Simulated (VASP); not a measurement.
# AlCo (Pm) in VASP: single point with PBE

Aim: the single point of AlCo with PBE.

All numbers are computed with VASP 6.6.1; they aren't measurements. Logs are shortened: lines on timing, memory, paths and dates and some standing lists are left out, and cuts for length are marked.

### 1 The cell of the first run

The structure is monoclinic, space group Pm (No. 6). Conventional cell: a = 2.852 Å, b = 2.852 Å, c = 8.598 Å, α = 90.00°, β = 95.71°, γ = 90.00°. Within 3.3 Å of Al (site symmetry m) lie 8 Co at 2.47 Å and 6 Al at 2.85 to 2.98 Å. Within 3.3 Å of Al (site symmetry m) lie 8 Co at 2.47 Å and 6 Al at 2.85 Å. Al (site symmetry m) has 8 Co at 2.10 to 3.04 Å and 6 Al at 2.85 to 2.98 Å within 3.1 Å. Co (site symmetry m) has 8 Al at 2.10 to 3.04 Å and 6 Co at 2.85 to 2.98 Å within 3.1 Å. Within 3.3 Å of Co (site symmetry m) lie 8 Al at 2.47 Å and 6 Co at 2.85 Å. Within 3.3 Å of Co (site symmetry m) lie 8 Al at 2.47 Å and 6 Co at 2.85 to 2.98 Å.

### 2 Single point, PBE (the part above a cut slid along it)

File INCAR:

```
PREC     = Accurate       # precision mode
ENCUT    = 520            # plane-wave cutoff, eV
EDIFF    = 1E-7           # SCF threshold, eV
ISMEAR   = 0              # smearing method
SIGMA    = 0.15           # smearing width, eV
LREAL    = F              # projectors in reciprocal space
LASPH    = T              # aspherical terms in the spheres
NELM     = 100            # most SCF steps
ALGO     = Fast           # electronic algorithm
ISIF     = 2              # what is computed and relaxed
LWAVE    = F              # write WAVECAR
LCHARG   = F              # write CHGCAR
GGA      = PE             # functional
NBANDS   = 27             # bands
```

File KPOINTS:

```
Automatic mesh
0
Gamma
  21 21 7
```

File POSCAR:

```
AlCo
1.0
    0.0000000000     -2.8519024102      0.0000000000
    0.0000000000      0.0000000000     -2.8519024102
    8.5557072306     -0.8555707231      0.0000000000
Al Co
3 3
Direct
    0.9250050000      1.0000000000      0.2499833333
    0.8250050000      1.0000000000      0.5833166667
    0.7250050000      1.0000000000      0.9166500000
    0.4750050000      0.5000000000      0.0833166667
    0.3750050000      0.5000000000      0.4166500000
    0.2750050000      0.5000000000      0.7499833333
```

Potentials or basis: VASP PAW PBE potentials, release 64 (Al, Co).

Command:

```
> cat potpaw_PBE.64/Al/POTCAR potpaw_PBE.64/Co/POTCAR > POTCAR
> mpirun -np 1 vasp_std > vasp.out
```

OUTCAR:

```text
PREC = Accurate
   ENCUT = 520
   EDIFF = 1E-7
   ISMEAR = 0
   LREAL = F
   LASPH = T
   NELM = 100
   ISIF = 2
   GGA = PE

 ion  position               nearest neighbor table
   1  0.925  0.000  0.250-   4 2.47   4 2.47   4 2.47   4 2.47   5 2.47   5 2.47   5 2.47   5 2.47
                             2 2.85   3 2.98
   2  0.825  0.000  0.583-   6 2.47   6 2.47   6 2.47   6 2.47   5 2.47   5 2.47   5 2.47   5 2.47
                             3 2.85   1 2.85
   3  0.725  0.000  0.917-   4 2.10   4 2.10   6 2.47   6 2.47   6 2.47   6 2.47   2 2.85   1 2.98
                             4 3.04   4 3.04
   4  0.475  0.500  0.083-   3 2.10   3 2.10   1 2.47   1 2.47   1 2.47   1 2.47   5 2.85   6 2.98
                             3 3.04   3 3.04
   5  0.375  0.500  0.417-   1 2.47   1 2.47   2 2.47   2 2.47   1 2.47   1 2.47   2 2.47   2 2.47
                             4 2.85   6 2.85
   6  0.275  0.500  0.750-   2 2.47   2 2.47   2 2.47   2 2.47   3 2.47   3 2.47   3 2.47   3 2.47
                             5 2.85   4 2.98

  LATTYP: Found a simple monoclinic cell.
 ALAT       =     2.8519024102
 B/A-ratio  =     1.0000000000
 C/A-ratio  =     3.0149626863
 COS(beta)  =    -0.0995037190

  Lattice vectors:

 A1 = (   0.0000000000,  -2.8519024102,   0.0000000000)
 A2 = (   0.0000000000,   0.0000000000,   2.8519024102)
 A3 = (  -8.5557072306,   0.8555707231,   0.0000000000)

Analysis of symmetry for initial positions (statically):
=====================================================================
 Subroutine PRICEL returns:
 Original cell was already a primitive cell.

 Routine SETGRP: Setting up the symmetry group for a
 simple monoclinic supercell.

 Subroutine GETGRP returns: Found  2 space group operations
 (whereof  2 operations were pure point group operations)
 out of a pool of  4 trial point group operations.

The static configuration has the point symmetry C_1h.

Analysis of symmetry for dynamics (positions and initial velocities):
=====================================================================
 Subroutine PRICEL returns:
 Original cell was already a primitive cell.

 Routine SETGRP: Setting up the symmetry group for a
 simple monoclinic supercell.

 Subroutine GETGRP returns: Found  2 space group operations
 (whereof  2 operations were pure point group operations)
 out of a pool of  4 trial point group operations.

The dynamic configuration has the point symmetry C_1h.

 Subroutine INISYM returns: Found  2 space group operations
 (whereof  2 operations are pure point group operations),
 and found     1 'primitive' translations

----------------------------------------------------------------------------------------

                                     Primitive cell

  volume of cell :      69.5865

  direct lattice vectors                    reciprocal lattice vectors
     0.000000000 -2.851902410  0.000000000    -0.035064313 -0.350643134  0.000000000
     0.000000000  0.000000000 -2.851902410     0.000000000  0.000000000 -0.350643134
     8.555707231 -0.855570723  0.000000000     0.116881045  0.000000000  0.000000000

  length of vectors
     2.851902410  2.851902410  8.598379352     0.352391989  0.350643134  0.116881045

  position of ions in fractional coordinates (direct lattice)
     0.925005000  0.000000000  0.249983333
     0.825005000  0.000000000  0.583316667
     0.725005000  0.000000000  0.916650000
     0.475005000  0.500000000  0.083316667
     0.375005000  0.500000000  0.416650000
     0.275005000  0.500000000  0.749983333

  ion indices of the primitive-cell ions
   primitive index   ion index
                 1           1
                 2           2
                 3           3
                 4           4
                 5           5
                 6           6

----------------------------------------------------------------------------------------

 KPOINTS: Automatic mesh

Automatic generation of k-mesh.
 Grid dimensions read from file:
 generate k-points for:   21   21    7

 Generating k-lattice:

  Cartesian coordinates                     Fractional coordinates (reciprocal lattice)
    -0.001669729 -0.016697292  0.000000000     0.047619048  0.000000000 -0.000000000
     0.000000000  0.000000000 -0.016697292     0.000000000  0.047619048  0.000000000
     0.016697292  0.000000000  0.000000000     0.000000000  0.000000000  0.142857143

  Length of vectors
     0.016780571  0.016697292  0.016697292

  Shift w.r.t. Gamma in fractional coordinates (k-lattice)
     0.000000000  0.000000000  0.000000000

 Subroutine IBZKPT returns following result:
 ===========================================

 Found    814 irreducible k-points:

 Following reciprocal coordinates:
            Coordinates               Weight
  0.000000  0.000000  0.000000      1.000000
  0.047619  0.000000 -0.000000      2.000000
  0.095238  0.000000 -0.000000      2.000000
  0.142857  0.000000 -0.000000      2.000000
  0.190476  0.000000 -0.000000      2.000000
  0.238095  0.000000  0.000000      2.000000
[... 16 lines left out ...]
  0.000000  0.095238  0.000000      2.000000
  0.047619  0.095238 -0.000000      4.000000
 [... further k-points ...]
   k-points           NKPTS =    814   k-points in BZ     NKDIM =    814   number of bands    NBANDS=     27
   number of dos      NEDOS =    301   number of ions     NIONS =      6
   total plane-waves  NPLWV =  36864
   dimension x,y,z NGX =    24 NGY =   24 NGZ =   64
   dimension x,y,z NGXF=    48 NGYF=   48 NGZF=  128
   ions per type =               3   3
   NGX,Y,Z   is equivalent  to a cutoff of  13.99, 13.99, 12.37 a.u.
   NGXF,Y,Z  is equivalent  to a cutoff of  27.98, 27.98, 24.75 a.u.
 SYSTEM =  unknown system
   PREC   = accura    normal or accurate (medium, high low for compatibility)
   ISTART =      0    job   : 0-new  1-cont  2-samecut
   ICHARG =      2    charge: 1-file 2-atom 10-const
   ISPIN  =      1    spin polarized calculation?
   LNONCOLLINEAR =      F non collinear calculations
   LSORBIT =      F    spin-orbit coupling
   LASPH  =      T    aspherical Exc in radial PAW
   ENCUT  =  520.0 eV  38.22 Ry    6.18 a.u.   5.30  5.30 15.99*2*pi/ulx,y,z
   NELM   =    100;   NELMIN=  2; NELMDL= -5     # of ELM steps
   EDIFF  = 0.1E-06   stopping-criterion for ELM
   LREAL  =      F    real-space projection
   EDIFFG = 0.1E-05   stopping-criterion for IOM
   NSW    =      0    number of steps for IOM
   IBRION =     -1    ionic relax: 0-MD 1-quasi-New 2-CG
   NFREE  =      0    steps in history (QN), initial steepest desc. (CG)
   ISIF   =      2    stress and relaxation
   ISYM   =      2    0-nonsym 1-usesym 2-fastsym
   POTIM  = 0.5000    time-step for ionic-motion
   TEBEG  =    0.0;   TEEND  =   0.0 temperature during run
   PSTRESS=    0.0 pullay stress
   NELECT =      36.0000    total number of electrons
   NUPDOWN=      -1.0000    fix difference up-down
   EMIN   =  10.00;   EMAX   =-10.00  energy-range for DOS
   EFERMI =   0.00;   METHOD = LEGACY
   ISMEAR =     0;   SIGMA  =   0.15  broadening in eV -4-tet -1-fermi 0-gaus
   EFERMI_NEDOS =   21; number of points for ismear=-14 and -15
   IALGO  =     68    algorithm
   IMIX   =      4    mixing-type and parameters
     AMIX     =   0.40;   BMIX     =  1.00
     AMIX_MAG =   1.60;   BMIX_MAG =  1.00
  volume/ion in A,a.u.               =      11.60        78.27
  Fermi-wavevector in a.u.,A,eV,Ry     =   1.314218  2.483511 23.499543  1.727168
  Thomas-Fermi vector in A             =   2.444486
   LORBIT       =      0    0 simple, 1 ext, 2 COOP (PROOUT), +10 PAW based schemes
   GGA     = PE    functional components
   LHFCALC =     F    Hartree Fock is set to
   AEXX    =    0.0000 exact exchange contribution
   IVDW    =     0    specifies the selected vdW correction
   LEPSILON=     F    determine dielectric tensor
   LRPA    =     F    only Hartree local field effects (RPA)
 non-spin polarized calculation
 RMM-DIIS sequential band-by-band and
 Gauss-broadening in eV      SIGMA  =   0.15
  energy-cutoff  :      520.00
  volume of cell :       69.59
 maximum number of plane-waves:      1898
 NGX is ok and might be reduce to    24
   NGX = 11   NGY = 11   NGZ = 31

 number of electron      35.9999994 magnetization

 Free energy of the ion-electron system (eV)
  ---------------------------------------------------
  ext. energy  EPLUGINS =         0.00000000
  ---------------------------------------------------
  free energy    TOTEN  =       -34.66028612 eV

  energy without entropy =      -34.62842192  energy(sigma->0) =      -34.64435402

 E-fermi :  10.4708     XC(G=0): -12.2330

 val. band max:       10.4696109242   @ k =   0.0476   0.4762  -0.0000
 cond. band min:      10.4726372354   @ k =  -0.2857   0.0000   0.4286
 fundamental gap:      0.0030263113
 Fermi energy:        10.4707862658

 k-point     1 :       0.0000    0.0000    0.0000
  band No.  band energies     occupation
      1      -0.4996      2.00000
      2       1.4978      2.00000
      3       1.5990      2.00000
      4       6.2752      2.00000
      5       6.3561      2.00000
      6       7.4621      2.00000
[... 19 lines left out ...]
     26      18.9827      0.00000
     27      19.1293      0.00000

 k-point     2 :       0.0476    0.0000   -0.0000
  band No.  band energies     occupation
      1      -0.4565      2.00000
      2       1.5115      2.00000
      3       1.6643      2.00000
      4       6.2661      2.00000
      5       6.4068      2.00000
      6       7.4737      2.00000
[... 19 lines left out ...]
     26      19.0087      0.00000
     27      19.2283      0.00000

 k-point     3 :       0.0952    0.0000   -0.0000
  band No.  band energies     occupation
      1      -0.3272      2.00000
      2       1.5813      2.00000
      3       1.8305      2.00000
      4       6.2783      2.00000
      5       6.5159      2.00000
      6       7.5067      2.00000
[... 594 lines left out ...]
      1      -0.3277      2.00000
      2       1.6549      2.00000
      3       1.7566      2.00000
      4       6.3762      2.00000
      5       6.4429      2.00000
      6       7.4550      2.00000
[... 19 lines left out ...]
     26      18.0435      0.00000
     27      19.3656      0.00000

 k-point    24 :       0.0476    0.0952   -0.0000
  band No.  band energies     occupation
      1      -0.2847      2.00000
      2       1.6687      2.00000
      3       1.8211      2.00000
      4       6.3648      2.00000
      5       6.4951      2.00000
      6       7.4672      2.00000
[... 19 lines left out ...]
     26      17.8138      0.00000
     27      19.4494      0.00000

 [... further k-points ...]
[... 5 lines left out ...]
  --------------------------------------------------------------------------------------
  -------------------------------------------------------------------------------------
  Total        4.6150460      0.4376807      4.3802051      3.9032265      0.0000000      0.0000000
  in kB      106.2579372     10.0772655    100.8509029     89.8688327      0.0000000      0.0000000
  external PRESSURE =      72.3953685 kB  Pullay stress =       0.0000000 kB

 VOLUME and BASIS-vectors are now :
 -----------------------------------------------------------------------------
  energy-cutoff  :      520.00
  volume of cell :       69.59
      direct lattice vectors                 reciprocal lattice vectors
     0.000000000 -2.851902410  0.000000000    -0.035064313 -0.350643134  0.000000000
     0.000000000  0.000000000 -2.851902410     0.000000000  0.000000000 -0.350643134
     8.555707231 -0.855570723  0.000000000     0.116881045  0.000000000  0.000000000

 POSITION                                       TOTAL-FORCE (eV/Angst)
 -----------------------------------------------------------------------------------
      2.13878     -2.85190      0.00000        -0.194618      0.103952      0.000000
      4.99069     -2.85190      0.00000         0.034059     -0.011850      0.000000
      7.84259     -2.85190      0.00000        -3.317451     -2.144878      0.000000
      0.71283     -1.42595     -1.42595         3.343553      2.285597      0.000000
      3.56474     -1.42595     -1.42595         0.013817      0.014680      0.000000
      6.41664     -1.42595     -1.42595         0.120640     -0.247501      0.000000
 -----------------------------------------------------------------------------------
    total drift:                               -0.000225     -0.000052     -0.000000

  FREE ENERGIE OF THE ION-ELECTRON SYSTEM (eV)
  ---------------------------------------------------
  free  energy   TOTEN  =       -34.6602861206 eV

  energy  without entropy=      -34.6284219227  energy(sigma->0) =      -34.64435402
```

It took 29 min on 1 thread of Oxide Virtual Turin-like, shared host; peak memory 1.1 GiB.

Results:

```
Free energy            : -34.6603 eV
Pressure               : 7.2 GPa
Largest force          : 4.050 eV/Å
Band gap on the k mesh : zero (bands 18 and 19 overlap by 0.73 eV)
```

Forces in eV/Å, atoms in the order of the input:
```
Al  -0.195  0.104  0.000
Al   0.034 -0.012  0.000
Al  -3.317 -2.145  0.000
Co   3.344  2.286  0.000
Co   0.014  0.015  0.000
Co   0.121 -0.248  0.000
```

Stress tensor (GPa, compression positive):
```
10.63  8.99  0.00
 8.99  1.01  0.00
 0.00  0.00 10.09
```

Levels at points of the mesh, in eV from the Fermi level:
```csv
k point,band 15,band 16,band 17,band 18,band 19,band 20,band 21,band 22
"(0.00, 0.00, 0.00)",-0.94,-0.79,-0.74,-0.61,0.51,0.73,5.98,6.05
```

Caveat: the cell differs from its parent crystal (the part above a cut slid along it); the stress differs along the axes, from 1 to 11 GPa; the run has no spin polarisation; forces of over 1 eV/Å act on the atoms, so gaps and moduli don't describe the material at rest.
